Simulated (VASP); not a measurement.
Input of a VASP 6.6.1 run:

Contents of INCAR:

```
  ALGO = Normal
  EDIFF = 1E-6
  ENCUT = 420
  GGA = PE
  GGA_COMPAT = False
  ISIF = 2
  ISMEAR = -1
  LASPH = True
  LCHARG = False
  LREAL = Auto
  LWAVE = False
  NBANDS = 86
  NELECT = 128.0
  NELM = 120
  PREC = Accurate
  SIGMA = 0.01
```

Contents of KPOINTS:

```
k-points
0
Gamma
  1 1 1
```

File POSCAR:

```
B16P16H
1.0
   -4.5480984000      4.5480984000     -4.5480984000
    4.5480984000      4.5480984000      4.5480984000
    4.5480984000     -4.5480984000     -4.5480984000
B P H
16 16 1
Direct
    0.0040955578     -0.0059985510     -0.0021061550
    0.0069589523      0.2423609612      0.7536155110
    0.0003565226      0.4898937543      0.4867024205
    0.0063961897      0.7426530174      0.2511246239
    0.2515755816     -0.0069510369      0.7509724284
    0.2503583696      0.2401532254      0.4948615448
    0.2530565302      0.4955157742      0.2508704517
    0.2142696605      0.7064017129     -0.0445390539
    0.5051815721     -0.0054754752      0.5036539007
    0.5116871482      0.2527627810      0.2593735659
    0.5044987593      0.4939408303     -0.0018336235
    0.5039107113      0.7415968617      0.7518515870
    0.7612483714     -0.0014506063      0.2569981775
    0.7477329426      0.2381124824     -0.0077889696
    0.7496657284      0.4946603618      0.7518365258
    0.7506064513      0.7419828472      0.4956581414
    0.0011295930     -0.0093953552      0.7475129606
    0.0110633051      0.2515243514      0.5079051280
   -0.0012722900      0.4881887560      0.2397034770
   -0.0030578714      0.7439685122     -0.0002465866
    0.2571393354     -0.0035597295      0.5041168414
    0.2569957589      0.2465667849      0.2502492031
    0.2567453246      0.4915865497      0.0021494698
    0.2462769935      0.7358729310      0.7295645802
    0.5528886534      0.0415867212      0.3006787408
    0.5055158877      0.2457247847      0.0044155817
    0.4991491609      0.4899066168      0.7467914502
    0.5057112441      0.7464251433      0.5043328658
    0.7563015787     -0.0038366584      0.0043243348
    0.7596275841      0.2492711020      0.7524754741
    0.7629977839      0.5033436612      0.5090680316
    0.7574499707      0.7460912675      0.2502515117
    0.3712912192      0.8774917887      0.0684028736
```

Potentials or basis: VASP PAW PBE potentials, release 64 (B, P, H).

Run with:

```bash
$ cat potpaw_PBE.64/B/POTCAR potpaw_PBE.64/P/POTCAR potpaw_PBE.64/H/POTCAR > POTCAR
$ mpirun -np 1 vasp_gam > vasp.out
```

Problem. Estimate the largest force.

Solution. 0.076 eV/Å.

Forces on the atoms (eV/Å):
```
B   -0.001  0.003 -0.002
B    0.008  0.006  0.015
B    0.001 -0.004 -0.005
B   -0.004  0.005  0.009
B    0.002 -0.001 -0.003
B    0.010  0.005 -0.006
B    0.002  0.002  0.006
B   -0.048 -0.054  0.026
B   -0.007 -0.001  0.014
B    0.009  0.004  0.012
B    0.004  0.006  0.001
B   -0.002  0.000  0.012
B    0.006  0.010 -0.006
B    0.003  0.006 -0.009
B    0.001  0.007 -0.004
B    0.011  0.004 -0.006
P   -0.006  0.003  0.006
P   -0.013  0.000 -0.010
P   -0.004  0.004  0.011
P    0.005  0.005 -0.014
P   -0.008 -0.001  0.001
P   -0.005  0.001 -0.006
P    0.002  0.004 -0.004
P    0.014  0.004 -0.015
P   -0.018 -0.006  0.029
P   -0.005 -0.003 -0.009
P   -0.004  0.002  0.011
P   -0.007  0.003 -0.012
P    0.001 -0.003  0.004
P   -0.007  0.001  0.002
P   -0.003 -0.003 -0.001
P    0.003 -0.008  0.003
H    0.058  0.002 -0.049
```

Caveat: the k points lie up to 0.98 Å⁻¹ apart; the cell carries a net charge on a neutralising background, which shifts energy and pressure.

Time and hardware: the PBE single point behind this (33 atoms in its input) needed 88 s of wall time on one MPI rank of AMD EPYC 7R13. The host was shared with other jobs, which can slow a run.
